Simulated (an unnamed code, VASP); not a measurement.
MgTiAl4O8 in VASP and in the unnamed code

INCAR

```
SYSTEM = MgTiAl4O8
PREC = Accurate
ENCUT = 600
EDIFF = 1E-6
ISMEAR = 0
SIGMA = 0.05
LREAL = .FALSE.
LASPH = .TRUE.
NELM = 200
ALGO = Normal
ISIF = 2
LWAVE = .FALSE.
LCHARG = .FALSE.
ISPIN = 2
MAGMOM = 2 0 0 0 0 0 0 0 0 0 0 0 0 0
LORBIT = 11
LMAXMIX = 4
LDAU = .TRUE.
LDAUTYPE = 2
LDAUL = 2 -1 -1 -1
LDAUU = 3 0 0 0
LDAUJ = 0 0 0 0
LDAUPRINT = 1
GGA = PS
NBANDS = 54
GGA_COMPAT = .FALSE.
```

File KPOINTS:

```
Automatic mesh
0
G
  4 4 4
  0 0 0
```

POSCAR

```
MgTiAl4O8
1.0
    0.0000000000      4.0403000000      4.0403000000
    4.0403000000      0.0000000000      4.0403000000
    4.0403000000      4.0403000000      0.0000000000
Ti Mg Al O
1 1 4 8
Direct
    0.0000000000      1.0000000000      0.0000000000
    0.2500000000      0.2500000000      0.2500000000
    0.6251278028      0.6251278028      0.6251278028
    0.1246165916      0.6251278028      0.6251278028
    0.6251278028      0.6251278028      0.1246165916
    0.6251278028      0.1246165916      0.6251278028
    0.3882903085      0.3882903085      0.3882903085
    0.4268237700      0.8577254100      0.8577254100
    0.3882903085      0.3882903085      0.8351290746
    0.8577254100      0.4268237700      0.8577254100
    0.8351290746      0.3882903085      0.3882903085
    0.8577254100      0.8577254100      0.8577254100
    0.3882903085      0.8351290746      0.3882903085
    0.8577254100      0.8577254100      0.4268237700
```

Input for the unnamed code:

```yaml
crystal:
  lattice:
    - [0.0, 4.0403, 4.0403]
    - [4.0403, 0.0, 4.0403]
    - [4.0403, 4.0403, 0.0]
  atoms:
    - { symbol: Ti, position: [0.0, 1.0, 0.0], spin: 2.0 }
    - { symbol: Mg, position: [0.25, 0.25, 0.25] }
    - { symbol: Al, position: [0.6251278028, 0.6251278028, 0.6251278028] }
    - { symbol: Al, position: [0.1246165916, 0.6251278028, 0.6251278028] }
    - { symbol: Al, position: [0.6251278028, 0.6251278028, 0.1246165916] }
    - { symbol: Al, position: [0.6251278028, 0.1246165916, 0.6251278028] }
    - { symbol: O, position: [0.3882903085, 0.3882903085, 0.3882903085] }
    - { symbol: O, position: [0.42682377, 0.85772541, 0.85772541] }
    - { symbol: O, position: [0.3882903085, 0.3882903085, 0.8351290746] }
    - { symbol: O, position: [0.85772541, 0.42682377, 0.85772541] }
    - { symbol: O, position: [0.8351290746, 0.3882903085, 0.3882903085] }
    - { symbol: O, position: [0.85772541, 0.85772541, 0.85772541] }
    - { symbol: O, position: [0.3882903085, 0.8351290746, 0.3882903085] }
    - { symbol: O, position: [0.85772541, 0.85772541, 0.42682377] }
basis:
  ecutwfc: 420
  ecutrho_ratio: 4
kpoints:
  mp_grid: { grid: [4, 4, 4] }
hamiltonian:
  xc: pbesol
  hubbard: { sites: [{ site: 0, l: d, u_eff: 3.0 }] }
scf:
  occupations: { method: gaussian, width: 0.05 }
output:
  forces: true
  stress: true
  eigenvalues: true
  populations: true
  hubbard: { sites: [{ site: 0, l: d }] }
  write_density: true
  write_potential: true
  elf: true
  volumetric_format: npy
magnetization:
  spin_polarized: true
```

Alike in both runs: task single point; functional PBEsol; k mesh 4 × 4 × 4; occupations gaussian, width 0.05 eV; collinear spin; Hubbard terms Ti d U = 3.0 eV.

|  | VASP | unnamed code |
| --- | --- | --- |
| version | VASP 6.6.1 | unnamed code |
| potentials or method | VASP PAW PBE potentials, release 64 (Ti_sv, Mg, Al, O) | scalar-relativistic, plane waves, PAW |
| plane-wave cutoff (eV) | 600 | 420 |
| valence electrons in the cell | 74 | 82 |

VASP gave:

```
gap on the k mesh at the Fermi level (eV)                     : 0.14
least direct gap on the mesh (eV)                             : 0.61
pressure (GPa)                                                : 10.0
rms of the force components (eV/Å)                            : 0.032
net moment per atom (μB)                                      : 0.14
size of the moment on the site where the two differ most (μB) : 1.68
```

**Question.** What did the unnamed code give for the same quantities?

**Answer.** gap on the k mesh at the Fermi level (eV): 0.68; least direct gap on the mesh (eV): 1.21; pressure (GPa): 9.8; rms of the force components (eV/Å): 0.004; net moment per atom (μB): 0.14; size of the moment on the site where the two differ most (μB): 1.26.

VASP's potentials were made for PBE, not for PBEsol. Site moments also hang on the region over which each program counts them. The programs project onto different local orbitals, so the same U acts differently, and such runs can settle in different states. Atom by atom the forces differ by 0.033 eV/Å (rms over components). VASP's potentials hold 74 valence electrons a cell and the unnamed code's 82, so a difference there can come from the potentials and not from the codes.

Cost of the runs:

- unnamed code: 2.9 s of wall time on 8 threads of an Intel Xeon 6975P-C (Granite Rapids), started by `dft run input.yaml --threads 8 --pin off --max-ram 16384MiB --backend cpu --events-out ev --progress --plain --runs-dir out`.

Each time is that of a single run on a shared host, so it is rough. A time includes anything else that the run computed. The unnamed code was a development build. These times show the scale of the cost.
